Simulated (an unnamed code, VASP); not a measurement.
**TaV: VASP beside the unnamed code**

File INCAR:

```
SYSTEM = TaV
PREC = Accurate
ENCUT = 600
EDIFF = 1E-7
ISMEAR = 0
SIGMA = 0.1
LREAL = .False.
LASPH = .True.
NELM = 150
ALGO = Fast
ISIF = 3
LWAVE = .False.
LCHARG = .False.
ISPIN = 2
MAGMOM = 0 0.48
LORBIT = 11
LMAXMIX = 4
GGA = PE
IBRION = 2
NSW = 90
EDIFFG = -0.04
```

The input KPOINTS:

```
regular mesh
0
Gamma
  6 6 6
  0 0 0
```

The input POSCAR:

```
TaV
1.0
    3.1963756374      0.0000000000      0.0000000000
    0.0000000000      3.1963756374      0.0000000000
    0.0000000000      0.0000000000      3.1963756374
Ta V
1 1
Direct
    0.0000000000      0.0000000000      0.0000000000
    0.5000000000      0.5000000000      0.5000000000
```

Input for the unnamed code:

```yaml
crystal:
  lattice:
    - [3.1963756374, 0.0, 0.0]
    - [0.0, 3.1963756374, 0.0]
    - [0.0, 0.0, 3.1963756374]
  atoms:
    - { symbol: Ta, position: [0.0, 0.0, 0.0] }
    - { symbol: V, position: [0.5, 0.5, 0.5], spin: 0.48 }
basis:
  ecutwfc: 420
kpoints:
  mp_grid: { grid: [6, 6, 6] }
hamiltonian:
  xc: pbe
scf:
  occupations: { method: gaussian, width: 0.1 }
  lower_state_search: "off"
output:
  forces: true
  stress: true
  eigenvalues: true
  populations: true
magnetization:
  spin_polarized: true
relax:
  adjacent_minimum: "off"
  f_tol: 0.04
  max_steps: 70
  cell: { stress_tol: 0.4 }
```

Alike in both runs: task relaxation of cell and atoms; functional PBE; k mesh 6 × 6 × 6; occupations gaussian, width 0.1 eV; collinear spin.

```csv
,VASP,unnamed code
version,VASP 6.6.1,unnamed code
potentials or method,"VASP PAW PBE potentials, release 64 (Ta_pv, V_sv)","scalar-relativistic, plane waves, PAW"
plane-wave cutoff (eV),600,420
valence electrons in the cell,24,26
```

|  | VASP | unnamed code | unnamed code less VASP |
| --- | --- | --- | --- |
| gap on the k mesh at the Fermi level, each at its own relaxed structure (eV) | none | none | - |
| net moment per atom (μB) | 0.31 | 0.31 | 0.000 |
| size of the moment on the site where the two differ most (μB) | 0.08 | 0.07 | -0.008 |
| relaxed volume (Å³/atom) | 15.96 | 15.95 | -0.010 |
| relaxed length of the cell vector where the two differ most in proportion (Å) | 3.172 | 3.172 | -0.0007 |

Site moments also hang on the region over which each program counts them. A gap of «none» marks a metal or a gap that the smearing closes. VASP's potentials hold 24 valence electrons a cell and the unnamed code's 26, so a difference there can come from the potentials and not from the codes.

Spin-orbit coupling is off throughout.

Time and hardware:

- unnamed code: 7.9 s of wall time on 1 thread of an Arm Neoverse V2, started by `dft run input.yaml --threads 1 --pin off --max-ram 2560MiB --backend cpu --events-out ev --progress --plain --runs-dir out`.

Each time is that of a single run on a shared host, so it is rough. The unnamed code's time covers its whole relaxation, of 4 steps. The unnamed code was a development build.
